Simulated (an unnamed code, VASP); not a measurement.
One calculation of Se, two programs

```
Se
1.0
     1.86493    1.07672    6.35404
    -1.86493    1.07672    6.35404
     0.00000   -2.15344    6.35404
Se
3
Direct
  0.00000 0.00000 0.00000
  0.25129 0.25129 0.25129
  0.74871 0.74871 0.74871
```

Alike in both runs: functional r2SCAN; k mesh 12 × 12 × 12; occupations gaussian, width 0.02 eV; no spin polarisation.

The unnamed code relaxed the structure, and its values are those at the end. VASP's run is a single point on that final structure, the one shown.

```csv
,VASP,unnamed code
version,VASP 6.6.1,unnamed code
potentials or method,"VASP PAW PBE potentials, release 64 (Se)","scalar-relativistic, plane waves, PAW"
plane-wave cutoff (eV),520,500
valence electrons in the cell,18,48
```

```tsv
	VASP	unnamed code	unnamed code less VASP
gap on the k mesh at the Fermi level (eV)	0.45	0.46	+0.003
least direct gap on the mesh (eV)	0.86	0.86	+0.001
pressure (GPa)	-0.1	0.0	+0.06
rms of the force components (eV/Å)	0.000	0.003	+0.0030
```

VASP's potentials were made for PBE, not for r2SCAN. VASP's potentials hold 18 valence electrons a cell and the unnamed code's 48, so a difference there can come from the potentials and not from the codes.
